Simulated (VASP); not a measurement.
# Ta6N6O (a cell with a defect) in VASP: further runs

The runs below take Ta6N6O (a cell with a defect) through single point, with PBEsol.

Program: VASP 6.6.1. These are calculated values, not measurements. Logs are shortened: lines on timing, memory, paths and dates and some standing lists are left out, and cuts for length are marked.

## Step 1: The cell of the first run

The cell holds a defect, 13 atoms: a = 5.187 Å, b = 5.187 Å, c = 5.810 Å, α = 90.00°, β = 90.00°, γ = 120.00°.

## Step 2: Single point, PBEsol

INCAR reads:

```
ALGO = Normal
EDIFF = 1E-6
ENCUT = 520
GGA = PS
GGA_COMPAT = F
ISIF = 2
ISMEAR = -1
LASPH = T
LCHARG = T
LELF = T
LREAL = F
LVHAR = T
LWAVE = F
NBANDS = 63
NELM = 120
PREC = Accurate
SIGMA = 0.5
```

KPOINTS reads:

```
k-points
0
Gamma
  4 4 3
```

POSCAR reads:

```
Ta6N6O
1.0
    5.1873400898     -0.0000000301      0.0000000000
   -2.5936700200      4.4923683102      0.0000000000
    0.0000000000      0.0000000000      5.8095354000
Ta N O
6 6 1
Direct
   -0.0046615023     -0.0047868732     -0.0114269518
    0.3412523332      0.6809446385      0.2486117873
    0.6810681163      0.3411276118      0.2486118995
   -0.0046608514     -0.0047861420      0.5086529424
    0.3330245293      0.6621854320      0.7486135166
    0.6623092582      0.3329002856      0.7486140064
    0.3967394865     -0.0073126799     -0.0084842292
    0.6115870808      0.6114627341     -0.0051206298
   -0.0071881376      0.3966149760     -0.0084840511
    0.3967401300     -0.0073124156      0.5057096853
    0.6115875878      0.6114629945      0.5023457927
   -0.0071882900      0.3966157518      0.5057100974
    0.2519508564      0.2518267307      0.2486129367
```

Potentials or basis: VASP PAW PBE potentials, release 64 (Ta_pv, N, O).

Run with:

```console
$ cat potpaw_PBE.64/Ta_pv/POTCAR potpaw_PBE.64/N/POTCAR potpaw_PBE.64/O/POTCAR > POTCAR
$ mpirun -np 1 vasp_std > vasp.out
```

OUTCAR:

```text
EDIFF = 1E-6
   ENCUT = 520
   GGA = PS
   ISIF = 2
   ISMEAR = -1
   LASPH = T
   LREAL = F
   NELM = 120
   PREC = Accurate

 ion  position               nearest neighbor table
   1  0.995  0.995  0.989-   8 1.99  13 2.01   7 2.09   9 2.09   4 2.79   4 3.02   6 3.29   5 3.29
                             3 3.30   2 3.30   6 3.30   5 3.30   5 3.32   6 3.32   2 3.33   3 3.33
   2  0.341  0.681  0.249-  13 2.03   7 2.11  10 2.11   8 2.19  11 2.19   9 2.24  12 2.24   5 2.91
                             5 2.91   3 2.97   3 2.97   3 3.05   1 3.30   4 3.30   1 3.33   4 3.33
   3  0.681  0.341  0.249-  13 2.03   9 2.11  12 2.11   8 2.19  11 2.19   7 2.24  10 2.24   6 2.91
                             6 2.91   2 2.97   2 2.97   2 3.05   1 3.30   4 3.30   1 3.33   4 3.33
   4  0.995  0.995  0.509-  11 1.99  13 2.01  10 2.09  12 2.09   1 2.79   1 3.02   6 3.29   5 3.29
                             3 3.30   2 3.30   6 3.30   5 3.30   5 3.32   6 3.32   2 3.33   3 3.33
   5  0.333  0.662  0.749-   7 2.11  10 2.12   9 2.14  12 2.14   8 2.14  11 2.14   2 2.91   2 2.91
                             6 2.96   6 3.01   6 3.01   1 3.29   4 3.29   4 3.30   1 3.30   1 3.32
   6  0.662  0.333  0.749-   9 2.11  12 2.12   7 2.14  10 2.14   8 2.14  11 2.14   3 2.91   3 2.91
                             5 2.96   5 3.01   5 3.01   1 3.29   4 3.29   1 3.30   4 3.30   1 3.32
   7  0.397  0.993  0.992-   1 2.09   2 2.11   5 2.11   6 2.14   3 2.24
   8  0.612  0.611  0.995-   1 1.99   6 2.14   5 2.14   3 2.19   2 2.19
   9  0.993  0.397  0.992-   1 2.09   3 2.11   6 2.11   5 2.14   2 2.24
  10  0.397  0.993  0.506-   4 2.09   2 2.11   5 2.12   6 2.14   3 2.24
  11  0.612  0.611  0.502-   4 1.99   6 2.14   5 2.14   3 2.19   2 2.19
  12  0.993  0.397  0.506-   4 2.09   3 2.11   6 2.12   5 2.14   2 2.24
  13  0.252  0.252  0.249-   4 2.01   1 2.01   3 2.03   2 2.03

  LATTYP: Found a hexagonal cell.
 ALAT       =     5.1873400898
 C/A-ratio  =     1.1199449620

  Lattice vectors:

 A1 = (   5.1873400898,  -0.0000000301,   0.0000000000)
 A2 = (  -2.5936700200,   4.4923683102,   0.0000000000)
 A3 = (   0.0000000000,   0.0000000000,   5.8095354000)

Analysis of symmetry for initial positions (statically):
=====================================================================
 Subroutine PRICEL returns:
 Original cell was already a primitive cell.

 Routine SETGRP: Setting up the symmetry group for a
 hexagonal supercell.

 Subroutine GETGRP returns: Found  4 space group operations
 (whereof  1 operations were pure point group operations)
 out of a pool of 24 trial point group operations.

The static configuration has the point symmetry C_1 .
 The point group associated with its full space group is C_2v.

Analysis of symmetry for dynamics (positions and initial velocities):
=====================================================================
 Subroutine PRICEL returns:
 Original cell was already a primitive cell.

 Routine SETGRP: Setting up the symmetry group for a
 hexagonal supercell.

 Subroutine GETGRP returns: Found  4 space group operations
 (whereof  1 operations were pure point group operations)
 out of a pool of 24 trial point group operations.

The dynamic configuration has the point symmetry C_1 .
 The point group associated with its full space group is C_2v.

 Subroutine INISYM returns: Found  4 space group operations
 (whereof  1 operations are pure point group operations),
 and found     1 'primitive' translations

----------------------------------------------------------------------------------------

                                     Primitive cell

  volume of cell :     135.3822

  direct lattice vectors                    reciprocal lattice vectors
     5.187340090 -0.000000030  0.000000000     0.192777028  0.111299867  0.000000000
    -2.593670020  4.492368310  0.000000000     0.000000001  0.222599737  0.000000000
     0.000000000  0.000000000  5.809535400     0.000000000  0.000000000  0.172130804

  length of vectors
     5.187340090  5.187340090  5.809535400     0.222599737  0.222599737  0.172130804

  position of ions in fractional coordinates (direct lattice)
     0.995338498  0.995213127  0.988573048
     0.341252333  0.680944639  0.248611787
     0.681068116  0.341127612  0.248611899
[... 41 lines left out ...]

  Length of vectors
     0.055649934  0.055649934  0.057376935

  Shift w.r.t. Gamma in fractional coordinates (k-lattice)
     0.000000000  0.000000000  0.000000000

 Subroutine IBZKPT returns following result:
 ===========================================

 Found     14 irreducible k-points:

 Following reciprocal coordinates:
            Coordinates               Weight
  0.000000  0.000000  0.000000      1.000000
  0.250000 -0.000000  0.000000      4.000000
 -0.250000  0.250000  0.000000      2.000000
  0.500000 -0.000000  0.000000      2.000000
  0.500000  0.500000  0.000000      1.000000
  0.250000  0.250000  0.000000      2.000000
 -0.250000  0.500000  0.000000      4.000000
  0.000000  0.000000  0.333333      2.000000
  0.250000 -0.000000  0.333333      8.000000
 -0.250000  0.250000  0.333333      4.000000
  0.500000 -0.000000  0.333333      4.000000
  0.500000  0.500000  0.333333      2.000000
  0.250000  0.250000  0.333333      4.000000
 -0.250000  0.500000  0.333333      8.000000
   k-points           NKPTS =     14   k-points in BZ     NKDIM =     14   number of bands    NBANDS=     63
   number of dos      NEDOS =    301   number of ions     NIONS =     13
   total plane-waves  NPLWV =  76800
   dimension x,y,z NGX =    40 NGY =   40 NGZ =   48
   dimension x,y,z NGXF=    80 NGYF=   80 NGZF=   96
   ions per type =               6   6   1
   NGX,Y,Z   is equivalent  to a cutoff of  12.82, 12.82, 13.74 a.u.
   NGXF,Y,Z  is equivalent  to a cutoff of  25.64, 25.64, 27.47 a.u.
 SYSTEM =  unknown system
   PREC   = accura    normal or accurate (medium, high low for compatibility)
   ISTART =      0    job   : 0-new  1-cont  2-samecut
   ICHARG =      2    charge: 1-file 2-atom 10-const
   ISPIN  =      1    spin polarized calculation?
   LNONCOLLINEAR =      F non collinear calculations
   LSORBIT =      F    spin-orbit coupling
   LASPH  =      T    aspherical Exc in radial PAW
   ENCUT  =  520.0 eV  38.22 Ry    6.18 a.u.   9.65  9.65 10.80*2*pi/ulx,y,z
   NELM   =    120;   NELMIN=  2; NELMDL= -5     # of ELM steps
   EDIFF  = 0.1E-05   stopping-criterion for ELM
   LREAL  =      F    real-space projection
   EDIFFG = 0.1E-04   stopping-criterion for IOM
   NSW    =      0    number of steps for IOM
   IBRION =     -1    ionic relax: 0-MD 1-quasi-New 2-CG
   NFREE  =      0    steps in history (QN), initial steepest desc. (CG)
   ISIF   =      2    stress and relaxation
   ISYM   =      2    0-nonsym 1-usesym 2-fastsym
   POTIM  = 0.5000    time-step for ionic-motion
   TEBEG  =    0.0;   TEEND  =   0.0 temperature during run
   PSTRESS=    0.0 pullay stress
   NELECT =     102.0000    total number of electrons
   NUPDOWN=      -1.0000    fix difference up-down
   EMIN   =  10.00;   EMAX   =-10.00  energy-range for DOS
   EFERMI =   0.00;   METHOD = LEGACY
   ISMEAR =    -1;   SIGMA  =   0.50  broadening in eV -4-tet -1-fermi 0-gaus
   EFERMI_NEDOS =   21; number of points for ismear=-14 and -15
   IALGO  =     38    algorithm
   IMIX   =      4    mixing-type and parameters
     AMIX     =   0.40;   BMIX     =  1.00
     AMIX_MAG =   1.60;   BMIX_MAG =  1.00
  volume/ion in A,a.u.               =      10.41        70.28
  Fermi-wavevector in a.u.,A,eV,Ry     =   1.489662  2.815053 30.192590  2.219093
  Thomas-Fermi vector in A             =   2.602542
   LORBIT       =      0    0 simple, 1 ext, 2 COOP (PROOUT), +10 PAW based schemes
   GGA     = PS    functional components
   LHFCALC =     F    Hartree Fock is set to
   AEXX    =    0.0000 exact exchange contribution
   IVDW    =     0    specifies the selected vdW correction
   LEPSILON=     F    determine dielectric tensor
   LRPA    =     F    only Hartree local field effects (RPA)
 non-spin polarized calculation
  energy-cutoff  :      520.00
  volume of cell :      135.38
 maximum number of plane-waves:      3693
 NGX is ok and might be reduce to    40

 number of electron     102.0000001 magnetization

 Free energy of the ion-electron system (eV)
  ---------------------------------------------------
  ext. energy  EPLUGINS =         0.00000000
  ---------------------------------------------------
  free energy    TOTEN  =      -151.06662159 eV

  energy without entropy =     -148.92020341  energy(sigma->0) =     -149.99341250

 E-fermi :   8.3794     XC(G=0): -13.4434

 val. band max:        8.1620322363   @ k =  -0.2500   0.2500   0.3333
 cond. band min:       8.3839787087   @ k =  -0.2500   0.2500   0.0000
 fundamental gap:      0.2219464724
 Fermi energy:         8.3794127155

 k-point     1 :       0.0000    0.0000    0.0000
  band No.  band energies     occupation
      1     -27.8537      2.00000
      2     -27.6926      2.00000
      3     -27.6562      2.00000
      4     -27.6360      2.00000
      5     -27.3442      2.00000
      6     -27.2850      2.00000
[... 913 lines left out ...]
     62      11.8601      0.00189
     63      12.0533      0.00129

------------------------ aborting loop because EDIFF is reached ----------------------------------------

  FORCE on cell =-STRESS in cart. coord.  units (eV):
  Direction    XX          YY          ZZ          XY          YZ          ZX
  --------------------------------------------------------------------------------------
  -------------------------------------------------------------------------------------
  Total       11.5758698     12.9518938     12.8486705      1.1916718      0.0000000      0.0000000
  in kB      136.9943760    153.2789015    152.0573080     14.1028131      0.0000000      0.0000000
  external PRESSURE =     147.4435285 kB  Pullay stress =       0.0000000 kB

 VOLUME and BASIS-vectors are now :
 -----------------------------------------------------------------------------
  energy-cutoff  :      520.00
  volume of cell :      135.38
      direct lattice vectors                 reciprocal lattice vectors
     5.187340090 -0.000000030  0.000000000     0.192777028  0.111299867  0.000000000
    -2.593670020  4.492368310  0.000000000     0.000000001  0.222599737  0.000000000
     0.000000000  0.000000000  5.809535400     0.000000000  0.000000000  0.172130804

 POSITION                                       TOTAL-FORCE (eV/Angst)
 -----------------------------------------------------------------------------------
      2.58190      4.47086      5.74315        -0.005316     -0.009208     -0.065333
      0.00405      3.05905      1.44432        -0.026594      0.051103      0.000000
      2.64816      1.53247      1.44432         0.057554      0.002520      0.000000
      2.58191      4.47087      2.95504        -0.005316     -0.009208      0.065333
      0.01002      2.97478      4.34910        -0.004733     -0.012932      0.000000
      2.57219      1.49551      4.34910        -0.008833     -0.010565      0.000000
     -0.51668      4.45952      5.76025        -0.001008      0.003332     -0.001368
      1.58658      2.74692      5.77979        -0.009058     -0.015689      0.012335
      4.12136      1.78174      5.76025         0.003389      0.000792     -0.001368
     -0.51668      4.45952      2.93794        -0.001008      0.003332      0.001368
      1.58658      2.74692      2.91840        -0.009058     -0.015689     -0.012335
      4.12136      1.78174      2.93794         0.003389      0.000792      0.001368
      0.65380      1.13130      1.44433         0.006593      0.011419      0.000000
 -----------------------------------------------------------------------------------
    total drift:                               -0.006297      0.003689      0.004427

  FREE ENERGIE OF THE ION-ELECTRON SYSTEM (eV)
  ---------------------------------------------------
  free  energy   TOTEN  =      -151.0666215863 eV

  energy  without entropy=     -148.9202034050  energy(sigma->0) =     -149.99341250
```

Wall time 3.2 min (1 thread of Oxide Virtual Turin-like, shared host); peak memory 0.28 GiB.

What came out:

- Free energy: -151.0666 eV
- Pressure: 14.7 GPa
- Largest force: 0.066 eV/Å
- Band gap on the k mesh: 0.30 eV

Forces in eV/Å, atoms in the order of the input:
```
Ta  -0.005 -0.009 -0.065
Ta  -0.027  0.051  0.000
Ta   0.058  0.003  0.000
Ta  -0.005 -0.009  0.065
Ta  -0.005 -0.013  0.000
Ta  -0.009 -0.011  0.000
N   -0.001  0.003 -0.001
N   -0.009 -0.016  0.012
N    0.003  0.001 -0.001
N   -0.001  0.003  0.001
N   -0.009 -0.016 -0.012
N    0.003  0.001  0.001
O    0.007  0.011  0.000
```

Caveat: so wide a smearing shifts energies and pressures; the PAW data sets were made with another functional, which shifts forces and pressure a little; spin-orbit coupling is left out, which moves the levels of the heavy elements.

## Step 3: Single point, PBEsol

INCAR reads:

```
  PREC = Accurate
  ENCUT = 520
  EDIFF = 1E-6
  ISMEAR = -1
  SIGMA = 0.5
  LREAL = False
  LASPH = True
  NELM = 120
  ALGO = Normal
  ISIF = 2
  LWAVE = False
  LCHARG = True
  GGA = PS
  LELF = True
  LVHAR = True
  NBANDS = 63
  GGA_COMPAT = False
```

KPOINTS reads:

```
Automatic mesh
0
Gamma
  4 4 3
```

POSCAR reads:

```
Ta6N6O
1.0
    5.1873400900     -0.0000000300      0.0000000000
   -2.5936700200      4.4923683100      0.0000000000
    0.0000000000      0.0000000000      5.8095354000
Ta N O
6 6 1
Direct
    0.0000979173      0.0046756746     -0.0105126600
    0.3398462386      0.6587690185      0.2495278582
    0.6603142894      0.3190020064      0.2495440952
    0.0000631819      0.0046511172      0.5095916727
    0.3293949230      0.6671334298      0.7495357098
    0.6707654254      0.3378180094      0.7495428389
    0.4039829474      0.0073544531     -0.0075694142
    0.5962144697      0.6034888213     -0.0076219099
    0.0000879070      0.3883164261     -0.0041866925
    0.4039677438      0.0073448365      0.5066831942
    0.5961529651      0.6034186733      0.5066318479
    0.0000755236      0.3883142886      0.5032810897
    0.0000775502     -0.2520220767      0.2495413041
```

Potentials or basis: VASP PAW PBE potentials, release 64 (Ta_pv, N, O).

Run with:

```console
$ cat potpaw_PBE.64/Ta_pv/POTCAR potpaw_PBE.64/N/POTCAR potpaw_PBE.64/O/POTCAR > POTCAR
$ mpirun -np 1 vasp_std > vasp.out
```

It took 3.9 min on 1 thread of Oxide Virtual Turin-like, shared host; peak memory 0.33 GiB.

It converged, with:

```yaml
Free_energy: -151.0666 eV
Pressure: 14.8 GPa
Largest_force: 0.067 eV/Å
Band_gap_on_the_k_mesh: 0.30 eV
```

Forces in eV/Å, atoms in the order of the input:
```
Ta  -0.006  0.009 -0.063
Ta   0.067  0.001  0.001
Ta  -0.034 -0.058  0.000
Ta  -0.005  0.010  0.063
Ta  -0.013  0.003 -0.001
Ta   0.003  0.013 -0.001
N    0.005 -0.009  0.001
N    0.004 -0.011  0.005
N   -0.017  0.029  0.009
N    0.005 -0.009 -0.004
N    0.006 -0.007  0.001
N   -0.016  0.028 -0.011
O    0.001 -0.001  0.000
```

Stress tensor (GPa, compression positive):
```
13.74 -1.41  0.00
-1.41 15.37  0.00
 0.00  0.00 15.20
```

Levels at points of the mesh, in eV from the valence-band top:
```
           k point  band 48  band 49  band 50  band 51  band 52  band 53  band 54  band 55
(0.00, 0.00, 0.00)    -1.97    -1.77    -0.60    -0.44     0.51     0.72     1.59     1.96
(0.50, 0.00, 0.00)    -2.17    -1.95    -1.49    -0.96     0.98     1.44     2.03     2.09
(0.00, 0.50, 0.00)    -2.31    -2.02    -1.94    -0.90     1.31     1.63     1.76     2.03
(0.50, 0.50, 0.00)    -2.31    -2.02    -1.94    -0.90     1.31     1.63     1.76     2.03
```

Caveat: so wide a smearing shifts energies and pressures; the PAW data sets were made with another functional, which shifts forces and pressure a little; spin-orbit coupling is left out, which moves the levels of the heavy elements.

## Step 4: Single point, PBEsol

INCAR reads:

```
ALGO     = Normal         # electronic algorithm
EDIFF    = 1E-6           # SCF threshold, eV
ENCUT    = 520            # plane-wave cutoff, eV
GGA      = PS             # functional
GGA_COMPAT= False        
ISIF     = 2              # what is computed and relaxed
ISMEAR   = -1             # smearing method
LASPH    = True           # aspherical terms in the spheres
LCHARG   = False          # write CHGCAR
LREAL    = False          # projectors in reciprocal space
LWAVE    = False          # write WAVECAR
NBANDS   = 63             # bands
NELM     = 120            # most SCF steps
PREC     = Accurate       # precision mode
SIGMA    = 0.5            # smearing width, eV
```

KPOINTS reads:

```
k-points
0
Gamma
  4 4 3
```

POSCAR reads:

```
Ta6N6O
1.0
    5.1873400900     -0.0000000300      0.0000000000
   -2.5936700200      4.4923683100      0.0000000000
    0.0000000000      0.0000000000      5.8095354000
Ta N O
6 6 1
Direct
   -0.0046614141     -0.0047867848     -0.0114269034
    0.3412522802      0.6809446152      0.2486117909
    0.6810682322      0.3411276446      0.2486119630
   -0.0046608874     -0.0047861170      0.5086528950
    0.3330245492      0.6621854676      0.7486135638
    0.6623093183      0.3329003583      0.7486140802
    0.3967394537     -0.0073126213     -0.0084841552
    0.6115871771      0.6114627806     -0.0051205472
   -0.0071881478      0.3966150762     -0.0084839831
    0.3967401433     -0.0073123987      0.5057096304
    0.6115876740      0.6114630032      0.5023458502
   -0.0071881995      0.3966157440      0.5057101468
    0.2519507451      0.2518266379      0.2486129958
```

Run with:

```console
$ cat potpaw_PBE.64/Ta_pv/POTCAR potpaw_PBE.64/N/POTCAR potpaw_PBE.64/O/POTCAR > POTCAR
$ mpirun -np 1 vasp_std > vasp.out
```

Wall time 2.3 min (1 thread of Oxide Virtual Turin-like, shared host); peak memory 0.27 GiB.

It converged, with:

```yaml
Free_energy: -151.0666 eV
Pressure: 14.7 GPa
Largest_force: 0.066 eV/Å
Band_gap_on_the_k_mesh: 0.30 eV
```

Forces on the atoms (eV/Å):
```
Ta  -0.005 -0.009 -0.065
Ta  -0.027  0.051  0.000
Ta   0.058  0.003  0.000
Ta  -0.005 -0.009  0.065
Ta  -0.005 -0.013  0.000
Ta  -0.009 -0.011  0.000
N   -0.001  0.003 -0.001
N   -0.009 -0.016  0.012
N    0.003  0.001 -0.001
N   -0.001  0.003  0.001
N   -0.009 -0.016 -0.012
N    0.003  0.001  0.001
O    0.007  0.011  0.000
```

Stress tensor (GPa, compression positive):
```
13.70  1.41  0.00
 1.41 15.33  0.00
 0.00  0.00 15.21
```

Levels at points of the mesh, in eV from the valence-band top:
```tsv
k point	band 47	band 48	band 49	band 50	band 51	band 52	band 53	band 54	band 55	band 56
(0.00, 0.00, 0.00)	-2.87	-1.97	-1.77	-0.59	-0.44	0.51	0.72	1.59	1.96	2.15
(0.50, 0.00, 0.00)	-3.06	-2.31	-2.02	-1.94	-0.90	1.31	1.63	1.77	2.03	2.04
(0.50, 0.50, 0.00)	-3.09	-2.16	-1.94	-1.49	-0.96	0.99	1.44	2.04	2.09	2.11
```

Caveat: so wide a smearing shifts energies and pressures; the PAW data sets were made with another functional, which shifts forces and pressure a little; spin-orbit coupling is left out, which moves the levels of the heavy elements.

The gap in the log of VASP goes by the Fermi energy; the results here count the filled bands.